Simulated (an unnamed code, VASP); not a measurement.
# One calculation of AlH2, two programs

```
Al H
1.0
     2.71993    0.00000    0.00000
    -1.35996    2.35552    0.00000
     0.00000    0.00000    5.42026
Al H
1 2
Direct
  0.00000 0.00000 0.50000
  0.33333 0.66667 0.48453
  0.66667 0.33333 0.51547
```

Alike in both runs: task relaxation of cell and atoms; functional PBE; k mesh 6 × 6 × 4; occupations gaussian, width 0.1 eV; no spin polarisation.

|  | VASP | unnamed code |
| --- | --- | --- |
| version | VASP 6.6.1 | unnamed code |
| potentials or method | VASP PAW PBE potentials, release 64 (Al, H), cutoff 600 eV | scalar-relativistic, plane waves, PAW |
| valence electrons in the cell | 5 | 5 |

VASP gave:

```
gap on the k mesh at the Fermi level, each at its own relaxed structure (eV) : none
relaxed volume (Å³/atom)                                                     : 8.22
relaxed length of the cell vector where the two differ most in proportion (Å)              : 3.057
```

Question: Estimate the unnamed code's values.

Answer: gap on the k mesh at the Fermi level, each at its own relaxed structure (eV): none; relaxed volume (Å³/atom): 8.29; relaxed length of the cell vector where the two differ most in proportion (Å): 3.075.

A gap of «none» marks a metal or a gap that the smearing closes.

The k mesh is coarse, so the values compare programs but aren't converged. Noted on VASP's run: the volume moved by over 15 %.

Cost of the runs:

- unnamed code: 7.3 s of wall time on 1 thread of an Intel Xeon 6975P-C (Granite Rapids), started by `dft run input.yaml --threads 1 --pin off --max-ram 2560MiB --backend cpu --events-out ev --progress --plain --runs-dir out`.

Each run was timed once on a shared host, so it is rough. The unnamed code's time covers its whole relaxation, of 21 steps. The unnamed code was a development build.
